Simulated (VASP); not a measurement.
# MgZn15O15 (a cell with a defect) in VASP: a series of runs, part 2 of 2

VASP 6.6.1.

**3. Single point, PBE**

Contents of INCAR:

```
  ALGO = Normal
  EDIFF = 1E-6
  ENCUT = 520
  GGA = PE
  GGA_COMPAT = F
  ISIF = 2
  ISMEAR = -1
  LASPH = T
  LCHARG = F
  LREAL = Auto
  LWAVE = F
  NBANDS = 157
  NELM = 120
  PREC = Accurate
  SIGMA = 0.01
```

Contents of KPOINTS:

```
k-points
0
Gamma
  1 1 1
```

Contents of POSCAR:

```
MgZn15O15
1.0
    6.5598299800      0.0000000000      0.0000000000
   -3.2799149900      5.6809794100      0.0000000000
    0.0000000000      0.0000000000     10.5880969600
Zn O Mg
15 15 1
Direct
    0.3239900639      0.1611303147      0.2619369666
    0.1673367275      0.3323294918      0.0026756461
    0.3381589505      0.1682407083      0.7515422299
    0.1765763257      0.3228527808      0.4940707494
    0.3323890662      0.6653366836      0.2509036336
    0.1673245671      0.8333230343      0.0026766850
    0.3305530834      0.6644315579      0.7479189159
    0.1765308168      0.8520120653      0.4940602660
    0.8290768267      0.1601876955      0.2502775532
    0.6642163300      0.3312763283      0.0059742558
    0.8378589875      0.1691027076      0.7524180247
    0.8290374056      0.6671485190      0.2502684864
    0.6639286782      0.8311350313     -0.0026124619
    0.8378701002      0.6671222912      0.7524117913
    0.6678539138      0.8330975451      0.5050618652
    0.1651848608      0.3289401114      0.1914940907
    0.3337010419      0.1660034181      0.9384861168
    0.1698855604      0.3302800212      0.6816463834
    0.3314848070      0.6649013713      0.4397548509
    0.1651554970      0.8345115618      0.1915064631
    0.3287512782      0.6635450911      0.9360297736
    0.1698728586      0.8379241776      0.6816278721
    0.8353777245      0.1641697554      0.4392782780
    0.6553086455      0.3267866095      0.1972747329
    0.8335689247      0.1684505313      0.9402284506
    0.6699940587      0.3341742441      0.6854196772
    0.8353266695      0.6694947694      0.4392632611
    0.6626582640      0.8304814469      0.1855074625
    0.8335532560      0.6634475727      0.9402256173
    0.6681195536      0.8332455829      0.6922510275
    0.6913638124      0.3448357860      0.5015370581
```

Potentials or basis: VASP PAW PBE potentials, release 64 (Zn, O, Mg).

Run with:

```
> cat potpaw_PBE.64/Zn/POTCAR potpaw_PBE.64/O/POTCAR potpaw_PBE.64/Mg/POTCAR > POTCAR
> mpirun -np 1 vasp_gam > vasp.out
```

OUTCAR:

```text
EDIFF = 1E-6
   ENCUT = 520
   GGA = PE
   ISIF = 2
   ISMEAR = -1
   LASPH = T
   LREAL = Auto
   NELM = 120
   PREC = Accurate

 ion  position               nearest neighbor table
   1  0.324  0.161  0.262-  20 2.00  16 2.00  24 2.00   8 3.02   4 3.02  31 3.29
   2  0.167  0.332  0.003-  16 2.00  25 2.01  17 2.01  21 2.01
   3  0.338  0.168  0.752-  17 1.98  26 2.01  18 2.02  22 2.02  31 3.32
   4  0.177  0.323  0.494-  18 1.99  23 2.02  19 2.03   1 3.02  31 3.26  31 3.31
   5  0.332  0.665  0.251-  19 2.00  28 2.00  16 2.01  20 2.01
   6  0.167  0.833  0.003-  20 2.00  29 2.01  17 2.01  21 2.01
   7  0.331  0.664  0.748-  21 1.99  30 2.01  18 2.02  22 2.02
   8  0.177  0.852  0.494-  22 1.99  27 2.02  19 2.03   1 3.02  31 3.26  31 3.31
   9  0.829  0.160  0.250-  28 1.99  23 2.00  16 2.01  24 2.01  31 3.23
  10  0.664  0.331  0.006-  17 2.01  29 2.01  25 2.01  24 2.03
  11  0.838  0.169  0.752-  25 1.99  30 2.01  26 2.02  18 2.03  31 3.23
  12  0.829  0.667  0.250-  28 1.99  27 2.00  20 2.01  24 2.01  31 3.23
  13  0.664  0.831  0.997-  28 1.99  29 2.01  25 2.01  21 2.01
  14  0.838  0.667  0.752-  29 1.99  30 2.01  26 2.02  22 2.03  31 3.23
  15  0.668  0.833  0.505-  30 1.98  23 2.01  27 2.01  19 2.03  31 3.28  31 3.28
  16  0.165  0.329  0.191-   2 2.00   1 2.00   9 2.01   5 2.01
  17  0.334  0.166  0.938-   3 1.98   6 2.01   2 2.01  10 2.01
  18  0.170  0.330  0.682-   4 1.99   3 2.02   7 2.02  11 2.03
  19  0.331  0.665  0.440-   5 2.00   4 2.03   8 2.03  15 2.03
  20  0.165  0.835  0.192-   6 2.00   1 2.00  12 2.01   5 2.01
  21  0.329  0.664  0.936-   7 1.99   6 2.01   2 2.01  13 2.01
  22  0.170  0.838  0.682-   8 1.99   3 2.02   7 2.02  14 2.03
  23  0.835  0.164  0.439-  31 1.96   9 2.00  15 2.01   4 2.02
  24  0.655  0.327  0.197-   1 2.00  12 2.01   9 2.01  10 2.03
  25  0.834  0.168  0.940-  11 1.99   2 2.01  13 2.01  10 2.01
  26  0.670  0.334  0.685-  31 1.95   3 2.01  11 2.02  14 2.02
  27  0.835  0.669  0.439-  31 1.96  12 2.00  15 2.01   8 2.02
  28  0.663  0.830  0.186-  13 1.99  12 1.99   9 1.99   5 2.00
  29  0.834  0.663  0.940-  14 1.99   6 2.01  13 2.01  10 2.01
  30  0.668  0.833  0.692-  15 1.98   7 2.01  11 2.01  14 2.01
  31  0.691  0.345  0.502-  26 1.95  27 1.96  23 1.96  11 3.23  14 3.23  12 3.23   9 3.23   8 3.26
                             4 3.26  15 3.28  15 3.28   1 3.29   4 3.31   8 3.31   3 3.32

  LATTYP: Found a hexagonal cell.
 ALAT       =     6.5598299800
 C/A-ratio  =     1.6140810040

  Lattice vectors:

 A1 = (   6.5598299800,   0.0000000000,   0.0000000000)
 A2 = (  -3.2799149900,   5.6809794100,   0.0000000000)
 A3 = (   0.0000000000,   0.0000000000,  10.5880969600)

Analysis of symmetry for initial positions (statically):
=====================================================================
 Subroutine PRICEL returns:
 Original cell was already a primitive cell.

 Routine SETGRP: Setting up the symmetry group for a
 hexagonal supercell.

 Subroutine GETGRP returns: Found  1 space group operations
 (whereof  1 operations were pure point group operations)
 out of a pool of 24 trial point group operations.

The static configuration has the point symmetry C_1 .

Analysis of symmetry for dynamics (positions and initial velocities):
=====================================================================
 Subroutine PRICEL returns:
 Original cell was already a primitive cell.

 Routine SETGRP: Setting up the symmetry group for a
 hexagonal supercell.

 Subroutine GETGRP returns: Found  1 space group operations
 (whereof  1 operations were pure point group operations)
 out of a pool of 24 trial point group operations.

[... 117 lines left out ...]
   number of dos      NEDOS =    301   number of ions     NIONS =     31
   total plane-waves  NPLWV = 200000
   dimension x,y,z NGX =    50 NGY =   50 NGZ =   80
   dimension x,y,z NGXF=   100 NGYF=  100 NGZF=  160
   ions per type =              15  15   1
   NGX,Y,Z   is equivalent  to a cutoff of  12.67, 12.67, 12.56 a.u.
   NGXF,Y,Z  is equivalent  to a cutoff of  25.34, 25.34, 25.12 a.u.
 SYSTEM =  unknown system
   PREC   = accura    normal or accurate (medium, high low for compatibility)
   ISTART =      0    job   : 0-new  1-cont  2-samecut
   ICHARG =      2    charge: 1-file 2-atom 10-const
   ISPIN  =      1    spin polarized calculation?
   LNONCOLLINEAR =      F non collinear calculations
   LSORBIT =      F    spin-orbit coupling
   LASPH  =      T    aspherical Exc in radial PAW
   ENCUT  =  520.0 eV  38.22 Ry    6.18 a.u.  12.20 12.20 19.69*2*pi/ulx,y,z
   NELM   =    120;   NELMIN=  2; NELMDL= -5     # of ELM steps
   EDIFF  = 0.1E-05   stopping-criterion for ELM
   LREAL  =      T    real-space projection
   EDIFFG = 0.1E-04   stopping-criterion for IOM
   NSW    =      0    number of steps for IOM
   IBRION =     -1    ionic relax: 0-MD 1-quasi-New 2-CG
   NFREE  =      0    steps in history (QN), initial steepest desc. (CG)
   ISIF   =      2    stress and relaxation
   ISYM   =      2    0-nonsym 1-usesym 2-fastsym
   POTIM  = 0.5000    time-step for ionic-motion
   TEBEG  =    0.0;   TEEND  =   0.0 temperature during run
   PSTRESS=    0.0 pullay stress
   NELECT =     272.0000    total number of electrons
   NUPDOWN=      -1.0000    fix difference up-down
   EMIN   =  10.00;   EMAX   =-10.00  energy-range for DOS
   EFERMI =   0.00;   METHOD = LEGACY
   ISMEAR =    -1;   SIGMA  =   0.01  broadening in eV -4-tet -1-fermi 0-gaus
   EFERMI_NEDOS =   21; number of points for ismear=-14 and -15
   IALGO  =     38    algorithm
   IMIX   =      4    mixing-type and parameters
     AMIX     =   0.40;   BMIX     =  1.00
     AMIX_MAG =   1.60;   BMIX_MAG =  1.00
  volume/ion in A,a.u.               =      12.73        85.90
  Fermi-wavevector in a.u.,A,eV,Ry     =   1.446172  2.732868 28.455401  2.091413
  Thomas-Fermi vector in A             =   2.564271
   LORBIT       =      0    0 simple, 1 ext, 2 COOP (PROOUT), +10 PAW based schemes
   GGA     = PE    functional components
   LHFCALC =     F    Hartree Fock is set to
   AEXX    =    0.0000 exact exchange contribution
   IVDW    =     0    specifies the selected vdW correction
   LEPSILON=     F    determine dielectric tensor
   LRPA    =     F    only Hartree local field effects (RPA)
 non-spin polarized calculation
  energy-cutoff  :      520.00
  volume of cell :      394.58
 maximum number of plane-waves:      5306
 NGX is ok and might be reduce to    50
   NGX = 25   NGY = 25   NGZ = 39

 number of electron     272.0000034 magnetization

 Free energy of the ion-electron system (eV)
  ---------------------------------------------------
  ext. energy  EPLUGINS =         0.00000000
  ---------------------------------------------------
  free energy    TOTEN  =      -132.93365110 eV

  energy without entropy =     -132.93365110  energy(sigma->0) =     -132.93365110

 E-fermi :   1.3027     XC(G=0): -10.5372

 val. band max:        0.9874515837   @ k =   0.0000   0.0000   0.0000
 cond. band min:       2.7128541181   @ k =   0.0000   0.0000   0.0000
 fundamental gap:      1.7254025344
 Fermi energy:         1.3027196235

 k-point     1 :       0.0000    0.0000    0.0000
  band No.  band energies     occupation
      1     -16.6985      2.00000
      2     -16.3930      2.00000
      3     -16.3487      2.00000
      4     -16.1769      2.00000
      5     -16.1758      2.00000
      6     -16.0370      2.00000
[... 140 lines left out ...]
    147       6.5729      0.00000
    148       6.9131      0.00000
 [bands above 148 left out]

------------------------ aborting loop because EDIFF is reached ----------------------------------------

  FORCE on cell =-STRESS in cart. coord.  units (eV):
  Direction    XX          YY          ZZ          XY          YZ          ZX
  --------------------------------------------------------------------------------------
  -------------------------------------------------------------------------------------
  Total        5.5573610      5.0645968     -4.5989660      0.4292024      0.3802627      0.6609484
  in kB       22.5655270     20.5646701    -18.6739879      1.7427657      1.5440473      2.6837645
  external PRESSURE =       8.1520697 kB  Pullay stress =       0.0000000 kB

 VOLUME and BASIS-vectors are now :
 -----------------------------------------------------------------------------
  energy-cutoff  :      520.00
  volume of cell :      394.58
      direct lattice vectors                 reciprocal lattice vectors
     6.559829980  0.000000000  0.000000000     0.152442975  0.088012993  0.000000000
    -3.279914990  5.680979410  0.000000000     0.000000000  0.176025986  0.000000000
     0.000000000  0.000000000 10.588096960     0.000000000  0.000000000  0.094445678

 POSITION                                       TOTAL-FORCE (eV/Angst)
 -----------------------------------------------------------------------------------
      1.59683      0.91538      2.77341         0.006217      0.003418      0.061859
      0.00769      1.88796      0.02833         0.001615      0.001334      0.002242
      1.66645      0.95577      7.95740         0.000537     -0.000892     -0.003716
      0.09938      1.83412      5.23127         0.041869     -0.021390     -0.029245
     -0.00183      3.77976      2.65659        -0.002481     -0.000304     -0.001335
     -1.63561      4.73409      0.02834         0.000967      0.001673      0.002921
[... 23 lines left out ...]
      1.64978      4.73365      7.32962         0.001125      0.001703      0.008665
      3.40420      1.95901      5.31032         0.009629      0.006118      0.003560
 -----------------------------------------------------------------------------------
    total drift:                               -0.002558     -0.005489     -0.003232

  FREE ENERGIE OF THE ION-ELECTRON SYSTEM (eV)
  ---------------------------------------------------
  free  energy   TOTEN  =      -132.9336510997 eV

  energy  without entropy=     -132.9336510997  energy(sigma->0) =     -132.93365110
```

Run time: 2.6 min. Hardware: 1 thread of Intel Xeon 8481C, shared host; peak memory 0.46 GiB.

Results:

| Property | Result |
| --- | --- |
| Free energy | -132.9337 eV |
| Pressure | 0.8 GPa |
| Largest force | 0.066 eV/Å |
| Band gap on the k mesh | 1.73 eV |

Forces on the atoms (eV/Å):
```
Zn   0.006  0.003  0.062
Zn   0.002  0.001  0.002
Zn   0.001 -0.001 -0.004
Zn   0.042 -0.021 -0.029
Zn  -0.002  0.000 -0.001
Zn   0.001  0.002  0.003
Zn  -0.007 -0.003 -0.007
Zn   0.003  0.047 -0.030
Zn  -0.004  0.005 -0.002
Zn   0.001  0.000  0.011
Zn   0.001  0.006 -0.007
Zn   0.003 -0.006 -0.001
Zn   0.000  0.001 -0.005
Zn   0.005 -0.003 -0.008
Zn  -0.007 -0.004 -0.004
O   -0.007  0.004  0.000
O    0.001 -0.001  0.009
O   -0.001 -0.001  0.011
O    0.005  0.001  0.004
O    0.000 -0.007 -0.001
O   -0.002 -0.003  0.002
O    0.000 -0.002  0.013
O   -0.052  0.031  0.017
O    0.005  0.004 -0.002
O   -0.002  0.001  0.005
O    0.001  0.000 -0.066
O    0.002 -0.058  0.017
O   -0.003 -0.001 -0.006
O    0.001 -0.003  0.004
O    0.001  0.002  0.009
Mg   0.010  0.006  0.004
```

Caveat: the k points lie up to 1.11 Å⁻¹ apart, too coarse for converged energies, forces and pressures.
